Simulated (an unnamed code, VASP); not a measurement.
**Zr3Si2 in VASP and in the unnamed code**

Contents of INCAR:

```
SYSTEM = Zr3Si2
ALGO = Normal
EDIFF = 1E-7
ENCUT = 520
GGA = PE
ISIF = 2
ISMEAR = 0
LASPH = .TRUE.
LCHARG = .FALSE.
LREAL = .FALSE.
LWAVE = .FALSE.
NBANDS = 30
NELM = 80
PREC = Accurate
SIGMA = 0.1
```

KPOINTS

```
k-points
0
G
  6 6 4
  0 0 0
```

The input POSCAR:

```
Zr3Si2
1.0
    4.1564876000      0.0000000000      0.0000000000
   -2.0782438000      3.5996238500      0.0000000000
    0.0000000000      0.0000000000      5.1694675900
Zr Si
3 2
Direct
    0.6666666700      0.3333333300      0.8065447200
    0.3333333300      0.6666666700      0.1934552800
    0.0000000000      0.0000000000      0.0000000000
    0.6666666700      0.3333333300      0.3216702000
    0.3333333300      0.6666666700      0.6783298000
```

Input for the unnamed code:

```yaml
crystal:
  lattice:
    - [4.1564876, 0.0, 0.0]
    - [-2.0782438, 3.59962385, 0.0]
    - [0.0, 0.0, 5.16946759]
  atoms:
    - { symbol: Zr, position: [0.66666667, 0.33333333, 0.80654472] }
    - { symbol: Zr, position: [0.33333333, 0.66666667, 0.19345528] }
    - { symbol: Zr, position: [0.0, 0.0, 0.0] }
    - { symbol: Si, position: [0.66666667, 0.33333333, 0.3216702] }
    - { symbol: Si, position: [0.33333333, 0.66666667, 0.6783298] }
basis:
  ecutwfc: 420
kpoints:
  mp_grid: { grid: [6, 6, 4] }
hamiltonian:
  xc: pbe
scf:
  occupations: { method: gaussian, width: 0.1 }
  lower_state_search: "off"
output:
  forces: true
  stress: true
  eigenvalues: true
```

Change from the starting cell: species swapped into the In2Au3 type (P-3m1, No. 164).

Alike in both runs: task single point; functional PBE; k mesh 6 × 6 × 4; occupations gaussian, width 0.1 eV; no spin polarisation.

```csv
,VASP,unnamed code
version,VASP 6.6.1,unnamed code
potentials or method,"VASP PAW PBE potentials, release 64 (Zr_sv, Si), cutoff 520 eV","scalar-relativistic, plane waves, PAW"
valence electrons in the cell,44,44
```

```csv
,VASP,unnamed code,unnamed code less VASP
gap on the k mesh at the Fermi level (eV),none,none,-
rms of the force components (eV/Å),0.840,0.837,-0.0031
```

Atom by atom the forces differ by 0.005 eV/Å (rms over components). A gap of «none» marks a metal or a gap that the smearing closes. With one functional, cell and mesh, what is left measures potentials, basis and numerics.

How long it took:

|  | VASP | unnamed code |
| --- | --- | --- |
| wall time | not given | 9.8 s |
| run on | 1 core | 1 thread |
| processor | Intel Xeon 8259CL | Intel Xeon at 2.5 GHz (Skylake/Cascade Lake) |
| launch command | `mpirun -np 1 vasp_std > vasp.out` | `dft run input.yaml --threads 1 --pin off --max-ram 2560MiB --backend cpu --events-out ev --progress --plain --runs-dir out` |

Each time is that of a single run on a shared host, so it is rough. A run may also have computed things that aren't shown. The unnamed code was a development build. These times show the scale of the cost.
